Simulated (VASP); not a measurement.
Crystal: Ga2O3.

```
Ga O
1.0
     2.52889    1.46005    4.54101
    -2.52889    1.46005    4.54101
     0.00000   -2.92010    4.54101
Ga O
4 6
Direct
  0.85584 0.85584 0.85584
  0.35584 0.35584 0.35584
  0.14416 0.14416 0.14416
  0.64416 0.64416 0.64416
  0.44687 0.05313 0.75000
  0.05313 0.75000 0.44687
  0.55313 0.94687 0.25000
  0.25000 0.55313 0.94687
  0.94687 0.25000 0.55313
  0.75000 0.44687 0.05313
```

```yaml
Program: VASP 6.6.1
Task: relaxation of cell and atoms
Functional: r2SCAN
Potentials_or_basis: VASP PAW PBE potentials, release 64 (Ga_d, O)
Cutoff: 600 eV
k_mesh: 6 × 6 × 6
Occupations: fermi-dirac, width 0.02 eV
Spin: no spin polarisation
```

At the start: pressure -7.9 GPa; volume 10.06 Å³/atom.

Q: How do energy, volume and symmetry change on relaxing?

A: Over 11 steps the energy falls by 9.5 meV/atom and the volume is 9.70 Å³/atom (-3.6 %); space group R-3c (No. 167, to 0.1 Å) before and after.

The path:
```
step  energy change (eV)  largest force (eV/Å)  pressure (GPa)  volume (Å³)
   1              0.0000                0.0840           -7.88       100.60
   2              0.0015                0.0552            9.28        93.57
   3             -0.0939                0.0675            0.09        96.99
   4             -0.0939                0.0679           -0.09        97.06
   5             -0.0946                0.0218           -0.09        97.05
   6             -0.0947                0.0154           -0.09        97.04
   7             -0.0947                0.0132           -0.09        97.04
   8             -0.0947                0.0114           -0.09        97.04
   9             -0.0948                0.0064            0.10        96.97
  10             -0.0948                0.0062            0.11        96.97
  11             -0.0948                0.0036           -0.02        97.01
```

Final structure:
```
CELL_PARAMETERS angstrom
2.49825 1.44237 4.48719
-2.49825 1.44237 4.48719
0.00000 -2.88473 4.48719
ATOMIC_POSITIONS crystal
Ga 0.85532 0.85532 0.85532
Ga 0.35532 0.35532 0.35532
Ga 0.14468 0.14468 0.14468
Ga 0.64468 0.64468 0.64468
O 0.44669 0.05331 0.75000
O 0.05331 0.75000 0.44669
O 0.55331 0.94669 0.25000
O 0.25000 0.55331 0.94669
O 0.94669 0.25000 0.55331
O 0.75000 0.44669 0.05331
```

Caveat: the PAW data sets were made with another functional, which shifts forces and pressure a little.

Time and hardware: the r2SCAN cell relaxation behind this (10 atoms in its input) needed 75 min on 4 MPI ranks of virtual AMD Turin. The command was `mpirun -np 4 vasp_std > vasp.out`. The host was shared with other jobs, which can slow a run.
